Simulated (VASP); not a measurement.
# ZnIn14P16 (a cell with a defect) in VASP: single point with HSE06

Aim: the single point of ZnIn14P16 (a cell with a defect) with HSE06.

Program: VASP 6.6.1. These are calculated values, not measurements. Logs are shortened: lines on timing, memory, paths and dates and some standing lists are left out, and cuts for length are marked.

## (1) The cell of the first run

The cell holds a defect, 31 atoms: a = 10.233 Å, b = 10.233 Å, c = 10.233 Å, α = 109.47°, β = 109.47°, γ = 109.47°.

## (2) Single point, HSE06

POSCAR reads:

```
ZnIn14P16
1.0
   -5.9082634700      5.9082634700     -5.9082634700
    5.9082634700      5.9082634700      5.9082634700
    5.9082634700     -5.9082634700     -5.9082634700
Zn In P
1 14 16
Direct
    0.1448555700      0.0728699600      0.2813678300
   -0.0101923800      0.2348263600      0.7260878400
    0.0029104100      0.4862482000      0.5007679000
   -0.0120823800      0.7196267500      0.2391805800
    0.2276002200      0.0012174800      0.7329829800
    0.2480181100      0.4909799600      0.2394495300
    0.2363040900      0.7537012700     -0.0040646700
    0.4935290000      0.0037796100      0.4943087300
    0.5006760300      0.2594267900      0.2474939900
    0.4986477000      0.5073391900     -0.0126568200
    0.5055164700      0.7502647400      0.7565639500
    0.7499684100      0.0044761900      0.2397536500
    0.7352791400      0.2259072900     -0.0176358100
    0.7474084400      0.5241612300      0.7618134900
    0.7584681900      0.7635588700      0.5093511500
   -0.0034975200      0.0057445900      0.7720206600
    0.0159143200      0.2380704300      0.4863029600
   -0.0106761000      0.4741036900      0.2394442300
    0.0051916800      0.7832399500      0.0221983900
    0.2308044900     -0.0129843000      0.4737564500
    0.3223641500      0.3211526700      0.3447904800
    0.2396580100      0.4980934300     -0.0133751400
    0.2471431100      0.7541591400      0.7444895200
    0.4973722200      0.0026018900      0.2431336800
    0.4919622200      0.2494650800     -0.0118815800
    0.4734506500      0.4796508100      0.7225945300
    0.4967091300      0.7547326100      0.4970740200
    0.7674990900     -0.0051307900     -0.0066717800
    0.7476703400      0.2598838000      0.7448610200
    0.7612536400      0.5084313200      0.5052602100
    0.7471341400      0.7493396600      0.2493076600
```

INCAR.step1 reads:

```
SYSTEM = ZnIn14P16
ALGO = Normal ; EDIFF = 1E-5
ENCUT = 400 ; GGA = PE
GGA_COMPAT = .FALSE. ; ISIF = 2
ISMEAR = -1 ; LASPH = .TRUE.
LCHARG = .FALSE. ; LREAL = Auto
LWAVE = .TRUE. ; NBANDS = 158
NELECT = 278.0 ; NELM = 120
PREC = Accurate ; SIGMA = 0.01
```

INCAR.step2 reads:

```
SYSTEM = ZnIn14P16
ALGO = Normal ; EDIFF = 1E-6
ENCUT = 400 ; GGA = PE
GGA_COMPAT = .FALSE. ; HFSCREEN = 0.2079
ISIF = 2 ; ISMEAR = -1
ISTART = 1 ; LASPH = .TRUE.
LCHARG = .FALSE. ; LHFCALC = .TRUE.
LREAL = Auto ; LWAVE = .FALSE.
NBANDS = 158 ; NELECT = 278.0
NELM = 120 ; PREC = Accurate
PRECFOCK = Fast ; SIGMA = 0.01
```

KPOINTS reads:

```
Automatic mesh
0
Gamma
  1 1 1
  0.25 0.25 0.25
```

Potentials or basis: VASP PAW PBE potentials, release 64 (Zn, In_d, P).

Started as:

```bash
> cat potpaw_PBE.64/Zn/POTCAR potpaw_PBE.64/In_d/POTCAR potpaw_PBE.64/P/POTCAR > POTCAR
> cp INCAR.step1 INCAR
> mpirun -np 1 vasp_std > vasp.out
> cp INCAR.step2 INCAR
> mpirun -np 1 vasp_std > vasp.out
```

OUTCAR:

```text
SYSTEM = ZnIn14P16
   EDIFF = 1E-6
   ENCUT = 400
   GGA = PE
   HFSCREEN = 0.2079
   ISIF = 2
   ISMEAR = -1
   ISTART = 1
   LASPH = .TRUE.
   LHFCALC = .TRUE.
   LREAL = Auto
   NELECT = 278.0
   NELM = 120
   PREC = Accurate
   PRECFOCK = Fast

 ion  position               nearest neighbor table
   1  0.145  0.073  0.281-  21 2.28  20 2.44  19 2.70   4 3.23
   2  0.990  0.235  0.726-  16 2.56  17 2.56  29 2.64  22 2.64   5 3.94  15 3.94   3 3.99
   3  0.003  0.486  0.501-  17 2.55  30 2.57  23 2.59  18 2.59   2 3.99
   4  0.988  0.720  0.239-  18 2.52  19 2.56  20 2.56  31 2.61   1 3.23  14 4.01
   5  0.228  0.001  0.733-  16 2.54  20 2.62  25 2.62  23 2.64  15 3.92   2 3.94
   6  0.248  0.491  0.239-  21 2.52  22 2.59  18 2.59  27 2.63
   7  0.236  0.754  0.996-  19 2.57  24 2.59  22 2.60  23 2.61
   8  0.494  0.004  0.494-  20 2.57  27 2.57  24 2.58  29 2.60
   9  0.501  0.259  0.247-  21 2.51  25 2.59  24 2.60  30 2.62
  10  0.499  0.507  0.987-  26 2.54  31 2.57  22 2.62  25 2.62  11 3.96  14 3.97
  11  0.506  0.750  0.757-  28 2.54  26 2.56  23 2.62  27 2.64  14 3.91  10 3.96  13 3.98
  12  0.750  0.004  0.240-  28 2.56  17 2.56  24 2.59  31 2.64  13 4.00
  13  0.735  0.226  0.982-  28 2.53  18 2.59  25 2.60  29 2.60  11 3.98  12 4.00
  14  0.747  0.524  0.762-  26 2.55  30 2.63  19 2.65  29 2.65  11 3.91  10 3.97   4 4.01
  15  0.758  0.764  0.509-  16 2.54  31 2.58  30 2.61  27 2.61   5 3.92   2 3.94
  16  0.997  0.006  0.772-   5 2.54  15 2.54   2 2.56
  17  0.016  0.238  0.486-   3 2.55  12 2.56   2 2.56
  18  0.989  0.474  0.239-   4 2.52   3 2.59  13 2.59   6 2.59
  19  0.005  0.783  0.022-   4 2.56   7 2.57  14 2.65   1 2.70
  20  0.231  0.987  0.474-   1 2.44   4 2.56   8 2.57   5 2.62
  21  0.322  0.321  0.345-   1 2.28   9 2.51   6 2.52
  22  0.240  0.498  0.987-   6 2.59   7 2.60  10 2.62   2 2.64
  23  0.247  0.754  0.744-   3 2.59   7 2.61  11 2.62   5 2.64
  24  0.497  0.003  0.243-   8 2.58   7 2.59  12 2.59   9 2.60
  25  0.492  0.249  0.988-   9 2.59  13 2.60  10 2.62   5 2.62
  26  0.473  0.480  0.723-  10 2.54  14 2.55  11 2.56
  27  0.497  0.755  0.497-   8 2.57  15 2.61   6 2.63  11 2.64
  28  0.767  0.995  0.993-  13 2.53  11 2.54  12 2.56
  29  0.748  0.260  0.745-   8 2.60  13 2.60   2 2.64  14 2.65
  30  0.761  0.508  0.505-   3 2.57  15 2.61   9 2.62  14 2.63
  31  0.747  0.749  0.249-  10 2.57  15 2.58   4 2.61  12 2.64

  LATTYP: Found a body centered cubic cell.
 ALAT       =    11.8165269400

  Lattice vectors:

 A1 = (  -5.9082634700,   5.9082634700,  -5.9082634700)
 A2 = (   5.9082634700,   5.9082634700,   5.9082634700)
 A3 = (   5.9082634700,  -5.9082634700,  -5.9082634700)

Analysis of symmetry for initial positions (statically):
=====================================================================
 Subroutine PRICEL returns:
 Original cell was already a primitive cell.

 Routine SETGRP: Setting up the symmetry group for a
 body centered cubic supercell.

 Subroutine GETGRP returns: Found  1 space group operations
 (whereof  1 operations were pure point group operations)
 out of a pool of 48 trial point group operations.

The static configuration has the point symmetry C_1 .

Analysis of symmetry for dynamics (positions and initial velocities):
=====================================================================
 Subroutine PRICEL returns:
 Original cell was already a primitive cell.

 Routine SETGRP: Setting up the symmetry group for a
 body centered cubic supercell.

 Subroutine GETGRP returns: Found  1 space group operations
 (whereof  1 operations were pure point group operations)
 out of a pool of 48 trial point group operations.

The dynamic configuration has the point symmetry C_1 .

 Subroutine INISYM returns: Found  1 space group operations
 (whereof  1 operations are pure point group operations),
 and found     1 'primitive' translations

----------------------------------------------------------------------------------------

                                     Primitive cell

  volume of cell :     824.9727

  direct lattice vectors                    reciprocal lattice vectors
    -5.908263470  5.908263470 -5.908263470     0.000000000  0.084627235 -0.084627235
     5.908263470  5.908263470  5.908263470     0.084627235  0.084627235  0.000000000
     5.908263470 -5.908263470 -5.908263470     0.084627235  0.000000000 -0.084627235

  length of vectors
    10.233412515 10.233412515 10.233412515     0.119680983  0.119680983  0.119680983

  position of ions in fractional coordinates (direct lattice)
     0.144855570  0.072869960  0.281367830
     0.989807620  0.234826360  0.726087840
     0.002910410  0.486248200  0.500767900
     0.987917620  0.719626750  0.239180580
     0.227600220  0.001217480  0.732982980
     0.248018110  0.490979960  0.239449530
[... 23 lines left out ...]
     0.761253640  0.508431320  0.505260210
     0.747134140  0.749339660  0.249307660

  ion indices of the primitive-cell ions
   primitive index   ion index
                 1           1
                 2           2
                 3           3
                 4           4
                 5           5
                 6           6
[... 23 lines left out ...]
                30          30
                31          31

----------------------------------------------------------------------------------------

 KPOINTS: Automatic mesh

Automatic generation of k-mesh.
 Grid dimensions read from file:
 generate k-points for:    1    1    1

 Generating k-lattice:

  Cartesian coordinates                     Fractional coordinates (reciprocal lattice)
     0.000000000  0.084627235 -0.084627235     1.000000000  0.000000000  0.000000000
     0.084627235  0.084627235  0.000000000     0.000000000  1.000000000  0.000000000
     0.084627235  0.000000000 -0.084627235     0.000000000  0.000000000  1.000000000

  Length of vectors
     0.119680983  0.119680983  0.119680983

  Shift w.r.t. Gamma in fractional coordinates (k-lattice)
     0.250000000  0.250000000  0.250000000

 Subroutine IBZKPT returns following result:
 ===========================================

 Found      1 irreducible k-points:

 Following reciprocal coordinates:
            Coordinates               Weight
  0.250000  0.250000  0.250000      2.000000
   k-points           NKPTS =      1   k-points in BZ     NKDIM =      2   number of bands    NBANDS=    158
   number of dos      NEDOS =    301   number of ions     NIONS =     31
   total plane-waves  NPLWV = 343000
   dimension x,y,z NGX =    70 NGY =   70 NGZ =   70
   dimension x,y,z NGXF=   140 NGYF=  140 NGZF=  140
   ions per type =               1  14  16
   NGX,Y,Z   is equivalent  to a cutoff of  11.37, 11.37, 11.37 a.u.
   NGXF,Y,Z  is equivalent  to a cutoff of  22.74, 22.74, 22.74 a.u.
 SYSTEM =  ZnIn14P16
   PREC   = accura    normal or accurate (medium, high low for compatibility)
   ISTART =      1    job   : 0-new  1-cont  2-samecut
   ICHARG =      0    charge: 1-file 2-atom 10-const
   ISPIN  =      1    spin polarized calculation?
   LNONCOLLINEAR =      F non collinear calculations
   LSORBIT =      F    spin-orbit coupling
   LASPH  =      T    aspherical Exc in radial PAW
   ENCUT  =  400.0 eV  29.40 Ry    5.42 a.u.  16.69 16.69 16.69*2*pi/ulx,y,z
   NELM   =    120;   NELMIN=  2; NELMDL=  0     # of ELM steps
   EDIFF  = 0.1E-05   stopping-criterion for ELM
   LREAL  =      T    real-space projection
   EDIFFG = 0.1E-04   stopping-criterion for IOM
   NSW    =      0    number of steps for IOM
   IBRION =     -1    ionic relax: 0-MD 1-quasi-New 2-CG
   NFREE  =      0    steps in history (QN), initial steepest desc. (CG)
   ISIF   =      2    stress and relaxation
   ISYM   =      3    0-nonsym 1-usesym 2-fastsym
   POTIM  = 0.5000    time-step for ionic-motion
   TEBEG  =    0.0;   TEEND  =   0.0 temperature during run
   PSTRESS=    0.0 pullay stress
   NELECT =     278.0000    total number of electrons
   NUPDOWN=      -1.0000    fix difference up-down
   EMIN   =  10.00;   EMAX   =-10.00  energy-range for DOS
   EFERMI =   0.00;   METHOD = LEGACY
   ISMEAR =    -1;   SIGMA  =   0.01  broadening in eV -4-tet -1-fermi 0-gaus
   EFERMI_NEDOS =   21; number of points for ismear=-14 and -15
   IALGO  =     38    algorithm
   IMIX   =      1    mixing-type and parameters
     AMIX     =   0.40;   BMIX     =  1.00
     AMIX_MAG =   1.60;   BMIX_MAG =  1.00
  volume/ion in A,a.u.               =      26.61       179.59
  Fermi-wavevector in a.u.,A,eV,Ry     =   1.139226  2.152825 17.658131  1.297836
  Thomas-Fermi vector in A             =   2.275930
   LORBIT       =      0    0 simple, 1 ext, 2 COOP (PROOUT), +10 PAW based schemes
   GGA     = PE    functional components
   LHFCALC =     T    Hartree Fock is set to
   PRECFOCK=fast      Normal, Fast or Accurate (Low or Medium for compatibility)
   ENCUT4O =  -1.0   cutoff for four orbital integrals eV
   NKREDX  =     1    reduce k-point grid by
   NKREDY  =     1    reduce k-point grid by
   NKREDZ  =     1    reduce k-point grid by
   AEXX    =    0.2500 exact exchange contribution
   HFSCREEN=    0.2079 screening length (either q_TF or 0.3 A-1)
   HFSCREENC=   0.2079 screening length for correlation (either q_TF or 0.3 A-1)
   ENCUTFOCK=  -1.0 apply spherical cutoff to Coloumb kernel
   IVDW    =     0    specifies the selected vdW correction
   LEPSILON=     F    determine dielectric tensor
   LRPA    =     F    only Hartree local field effects (RPA)
 non-spin polarized calculation
  energy-cutoff  :      400.00
  volume of cell :      824.97
 maximum number of plane-waves:     14996
 NGX is ok and might be reduce to    70
  NGX = 36; NGY = 36; NGZ = 36

 number of electron     277.9999997 magnetization

 Free energy of the ion-electron system (eV)
  ---------------------------------------------------
  ext. energy  EPLUGINS =         0.00000000
  ---------------------------------------------------
  free energy    TOTEN  =      -129.78296994 eV

  energy without entropy =     -129.78296994  energy(sigma->0) =     -129.78296994

 E-fermi :   4.5570     XC(G=0):  -7.5948

 val. band max:        4.3068353149   @ k =   0.2500   0.2500   0.2500
 cond. band min:       6.1289521665   @ k =   0.2500   0.2500   0.2500
 fundamental gap:      1.8221168516
 Fermi energy:         4.5569980357

 k-point     1 :       0.2500    0.2500    0.2500
  band No.  band energies     occupation
      1     -12.2339      2.00000
      2     -12.1974      2.00000
      3     -12.1873      2.00000
      4     -12.1810      2.00000
      5     -12.1753      2.00000
      6     -12.1700      2.00000
[... 143 lines left out ...]
    150       7.2229      0.00000
    151       7.2675      0.00000
 [bands above 151 left out]

------------------------ aborting loop because EDIFF is reached ----------------------------------------

  FORCE on cell =-STRESS in cart. coord.  units (eV):
  Direction    XX          YY          ZZ          XY          YZ          ZX
  --------------------------------------------------------------------------------------
  -------------------------------------------------------------------------------------
  Total       24.2960416     30.3072509     27.1475036     -0.4031717     -0.9627590      0.9934020
  in kB       47.1852817     58.8596362     52.7230990     -0.7829988     -1.8697719      1.9292835
  external PRESSURE =      52.9226723 kB  Pullay stress =       0.0000000 kB

 VOLUME and BASIS-vectors are now :
 -----------------------------------------------------------------------------
  energy-cutoff  :      400.00
  volume of cell :      824.97
      direct lattice vectors                 reciprocal lattice vectors
    -5.908263470  5.908263470 -5.908263470     0.000000000  0.084627235 -0.084627235
     5.908263470  5.908263470  5.908263470     0.084627235  0.084627235  0.000000000
     5.908263470 -5.908263470 -5.908263470     0.084627235  0.000000000 -0.084627235

 POSITION                                       TOTAL-FORCE (eV/Angst)
 -----------------------------------------------------------------------------------
      1.23709     -0.37602     -2.08771         0.024818      0.048391      0.021041
     -0.17071      2.94554     -8.75055        -0.032738     -0.003640     -0.033910
      5.81436     -0.06859     -0.10298        -0.012356     -0.001771     -0.004195
     -0.17199      8.67548     -2.99828         0.014442      0.049366     -0.003991
      2.99313     -2.97874     -5.66819         0.022516     -0.023865      0.018543
      2.85021      2.95146      0.02075        -0.008993     -0.043551     -0.087491
[... 23 lines left out ...]
      1.49147      4.51642     -4.47895        -0.020314      0.026234     -0.015767
      1.48601      7.36859     -1.45994        -0.016109     -0.010655     -0.001548
 -----------------------------------------------------------------------------------
    total drift:                                0.000327     -0.000357     -0.002795

  FREE ENERGIE OF THE ION-ELECTRON SYSTEM (eV)
  ---------------------------------------------------
  free  energy   TOTEN  =      -129.7829699393 eV

  energy  without entropy=     -129.7829699393  energy(sigma->0) =     -129.78296994
```

It took 64 min on 1 thread of Intel Xeon 8259CL, shared host; peak memory 0.98 GiB.

Results:

* Free energy: -129.7830 eV
* Largest force: 0.349 eV/Å

Forces in eV/Å, atoms in the order of the input:
```
Zn   0.025  0.048  0.021
In  -0.033 -0.004 -0.034
In  -0.012 -0.002 -0.004
In   0.014  0.049 -0.004
In   0.023 -0.024  0.019
In  -0.009 -0.044 -0.087
In   0.016  0.005 -0.001
In  -0.004 -0.018  0.003
In   0.100 -0.036  0.010
In  -0.041  0.025  0.032
In  -0.041 -0.008 -0.034
In  -0.003  0.036  0.000
In  -0.008  0.009 -0.038
In   0.011 -0.038  0.057
In   0.021 -0.006 -0.021
P   -0.176  0.162  0.156
P    0.163 -0.151  0.146
P    0.040  0.055  0.045
P   -0.164 -0.117 -0.125
P   -0.076 -0.099 -0.130
P   -0.212  0.169  0.176
P    0.024  0.003 -0.031
P    0.011 -0.023 -0.011
P   -0.006  0.001 -0.003
P   -0.009  0.003 -0.029
P    0.230  0.120 -0.234
P    0.005  0.047  0.012
P    0.163 -0.148  0.149
P   -0.015 -0.029 -0.021
P   -0.020  0.026 -0.016
P   -0.016 -0.011 -0.002
```

Levels at points of the mesh, in eV from the Fermi level:
| k point | band 135 | band 136 | band 137 | band 138 | band 139 | band 140 | band 141 | band 142 | band 143 | band 144 |
| --- | --- | --- | --- | --- | --- | --- | --- | --- | --- | --- |
| (0.25, 0.25, 0.25) | -1.02 | -0.90 | -0.81 | -0.67 | -0.25 | 1.57 | 1.82 | 1.92 | 1.98 | 2.20 |

Caveat: the k points lie up to 0.75 Å⁻¹ apart; the cell carries a net charge on a neutralising background, which shifts energy and pressure; the cell is charged against a uniform background, so pressure and absolute levels hang on convention; the PAW data sets were made with another functional, which shifts forces and pressure a little; spin-orbit coupling is left out, which moves the levels of the heavy elements.
